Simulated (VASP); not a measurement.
Wanted: the native input for a VASP 6.6.1 run.

| Item | Value |
| --- | --- |
| Task | single point |
| Functional | PBEsol |
| Potentials or basis | VASP PAW PBE potentials, release 64 (Mo_sv) |
| Cutoff | 520 eV |
| k mesh | 11 × 11 × 10 |
| Occupations | fermi-dirac, width 0.05 eV |
| Spin | no spin polarisation |
| Dipole correction | no |
| Further INCAR settings | ALGO = Normal; EDIFF = 1e-06; NBANDS = 13 |

The structure of Mo lies in POSCAR:

```
Mo
1.0
    2.9878493565     -0.0001151319     -0.9257978781
   -1.4931243645      2.2274572152      0.4652536634
   -0.8355767556     -0.0024121871      2.5639954568
Mo
1
Direct
    0.0000000000      0.0000000000      0.5000000000
```

One way to write it, as run:

INCAR

```
SYSTEM = Mo
  PREC = Accurate
  ENCUT = 520
  EDIFF = 1E-6
  ISMEAR = -1
  SIGMA = 0.05
  LREAL = .FALSE.
  LASPH = .TRUE.
  NELM = 100
  ALGO = Normal
  ISIF = 2
  LWAVE = .FALSE.
  LCHARG = .FALSE.
  GGA = PS
  NBANDS = 13
```

KPOINTS

```
Automatic mesh
0
G
  11 11 10
  0 0 0
```

Potentials or basis: VASP PAW PBE potentials, release 64 (Mo_sv).

Launch:

```bash
$ cat potpaw_PBE.64/Mo_sv/POTCAR > POTCAR
$ mpirun -np 1 vasp_std > vasp.out
```

It gave:

| Item | Value |
| --- | --- |
| Pressure | 0.6 GPa |
| Band gap on the k mesh | zero (bands 7 and 8 overlap by 4.95 eV) |

Caveat: the PAW data sets were made with another functional, which shifts forces and pressure a little.

Wall time 20 s on 1 thread of Intel(R) Xeon(R) Platinum 8559C (Emerald Rapids), with other jobs on the host, peak memory 0.17 GiB.
